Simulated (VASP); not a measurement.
Crystal: Sb5S2.

```
CELL_PARAMETERS angstrom
3.66677 2.11701 4.13006
-3.66677 2.11701 4.13006
0.00000 -4.23402 4.13006
ATOMIC_POSITIONS crystal
Sb 0.50000 0.50000 0.00000
Sb 0.00000 0.50000 0.50000
Sb 0.50000 0.00000 0.50000
Sb 0.20579 0.20579 0.20579
Sb 0.79421 0.79421 0.79421
S 0.50000 0.50000 0.50000
S 0.00000 0.00000 0.00000
```

The cell was generated, and may not be a known phase.

- Program: VASP 6.6.1
- Task: relaxation of cell and atoms
- Functional: PBE
- Potentials or basis: VASP PAW PBE potentials, release 64 (Sb, S)
- Cutoff: 500 eV
- k mesh: 3 × 3 × 3
- Occupations: gaussian, width 0.2 eV
- Spin: no spin polarisation

At the start: pressure 11.7 GPa; volume 27.48 Å³/atom.

Task: Where does the relaxation end?

Result: Over 21 steps the energy falls by 398.5 meV/atom and the volume is 26.25 Å³/atom (-4.5 %); space group R-3m (No. 166, to 0.1 Å) before and after.

Step by step:
```
step  energy change (eV)  largest force (eV/Å)  pressure (GPa)  volume (Å³)
   1              0.0000                4.0859           11.67       192.36
   2             -1.3141                0.0782           -4.34       253.60
   3             -1.6727                0.9331           -1.07       230.43
   4             -1.6729                0.9729           -0.91       229.63
   5             -1.7661                0.5669           -0.42       225.19
   6             -1.8033                0.0077            0.28       220.34
   7             -1.8784                0.1523           -0.21       218.65
   8             -2.0497                0.6299           -1.57       212.96
   9             -2.3127                1.4701           -2.67       199.10
  10             -2.3483                1.4788           -2.53       197.04
  11             -2.3851                1.5079           -2.14       193.23
  12             -2.3887                1.5212           -1.94       191.81
  13             -2.4350                1.4608           -1.75       190.83
  14             -2.5558                1.2634           -1.08       187.91
  15             -2.7023                0.7801            0.60       182.13
  16             -2.4673                0.6974            5.86       170.90
  17             -2.7135                0.6011            1.37       180.02
  18             -2.7599                0.3631            0.61       181.78
  19             -2.7863                0.0407           -0.51       184.83
  20             -2.7864                0.0555           -0.46       184.67
  21             -2.7895                0.0101           -0.21       183.74
```

Final structure:
```
Sb S
1.0
     3.20788    1.85207    5.15425
    -3.20788    1.85207    5.15425
     0.00000   -3.70414    5.15425
Sb S
5 2
Direct
  0.50000 0.50000 0.00000
  0.00000 0.50000 0.50000
  0.50000 0.00000 0.50000
  0.17291 0.17291 0.17291
  0.82709 0.82709 0.82709
  0.50000 0.50000 0.50000
  0.00000 0.00000 0.00000
```

Caveat: the k points lie up to 0.40 Å⁻¹ apart in the final cell, too coarse for converged energies and pressures of a metal; an odd number of electrons without spin polarisation forces a metal; a magnetic or distorted state may lie lower.

Run time: the PBE cell relaxation behind this (7 atoms in its input) took 12 min (wall time) on one MPI rank of Intel Xeon 8481C. Command: `mpirun -np 1 vasp_std > vasp.out`. The host was shared with other jobs.
